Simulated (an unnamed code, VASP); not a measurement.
# Two plane-wave programs on PtS2

INCAR

```
PREC = Accurate ; ENCUT = 520
EDIFF = 1E-6 ; ISMEAR = 0
SIGMA = 0.05 ; LREAL = False
LASPH = True ; NELM = 60
ALGO = Normal ; ISIF = 2
LWAVE = False ; LCHARG = False
LDIPOL = True ; IDIPOL = 3
DIPOL = 0.5 0.5 0.500 ; GGA = PE
IVDW = 12 ; NBANDS = 18
```

File KPOINTS:

```
regular mesh
0
Gamma
  36 36 1
```

The input POSCAR:

```
PtS2
1.0
    3.5419787294      0.0000000000      0.0000000000
   -1.7709893647      3.0674435593      0.0000000000
    0.0000000000      0.0000000000     20.4832324857
S Pt
2 1
Direct
    0.6666666667      0.3333333333      0.4393837743
    0.3333333333      0.6666666667      0.5606162257
    0.0000000000      0.0000000000      0.5000000251
```

Input for the unnamed code:

```yaml
crystal:
  lattice:
    - [3.5419787294, 0.0, 0.0]
    - [-1.7709893647, 3.0674435593, 0.0]
    - [0.0, 0.0, 20.4832324857]
  atoms:
    - { symbol: S, position: [0.6666666667, 0.3333333333, 0.4393837743] }
    - { symbol: Pt, position: [0.0, 0.0, 0.5000000251] }
    - { symbol: S, position: [0.3333333333, 0.6666666667, 0.5606162257] }
basis:
  ecutwfc: 420.0
  fft_grid_basis: typed
kpoints:
  mp_grid: { grid: [36, 36, 1] }
hamiltonian:
  xc: pbe
  dispersion: d3bj
scf:
  occupations: { method: gaussian, width: 0.05 }
output:
  forces: true
  eigenvalues: true
  band_densities:
    - { e_range: [-2.9, -2.1] }
    - { e_range: [-2.1, -1.5] }
    - { e_range: [-1.5, -1.15] }
    - { e_range: [-1.15, 0.0] }
    - { e_range: [0.0, 1.15] }
    - { e_range: [1.15, 1.5] }
    - { e_range: [1.5, 2.1] }
    - { e_range: [2.1, 2.7] }
  band_residual_tolerance: 1.0e-05
  write_potential: true
  elf: true
  write_density: true
  volumetric_format: npy
efield:
  axis: 3
  dipole_correction: true
  ramp_width: 0.04
checkpoint:
  read: start.run
  write: ck
  compress: false
  write_wavefunctions: false
  write_every: 100000
```

Alike in both runs: task single point; functional PBE; dispersion D3(BJ); k mesh 36 × 36 × 1; occupations gaussian, width 0.05 eV; no spin polarisation.

```csv
,VASP,unnamed code
version,VASP 6.6.1,unnamed code
potentials or method,"VASP PAW PBE potentials, release 64 (S, Pt)","scalar-relativistic, plane waves, PAW"
plane-wave cutoff (eV),520,420
valence electrons in the cell,22,30
```

```csv
,VASP,unnamed code,unnamed code less VASP
gap on the k mesh at the Fermi level (eV),1.82,1.82,-0.003
rms of the force components (eV/Å),0.019,0.001,-0.0186
```

VASP's potentials hold 22 valence electrons a cell and the unnamed code's 30, so a difference there can come from the potentials and not from the codes.

Spin-orbit coupling is off throughout.

Run times:

- unnamed code: 81 s of wall time on 1 thread of an AMD EPYC 7R43 (Zen 3), started by `dft run input.yaml --threads 1 --pin off --max-ram 2211MiB --backend cpu --events-out ev --progress --plain --runs-dir out`.

Each run was timed once on a shared host, so it is rough. A run may also have computed things that aren't shown. The unnamed code was a development build. These times show the scale of the cost.
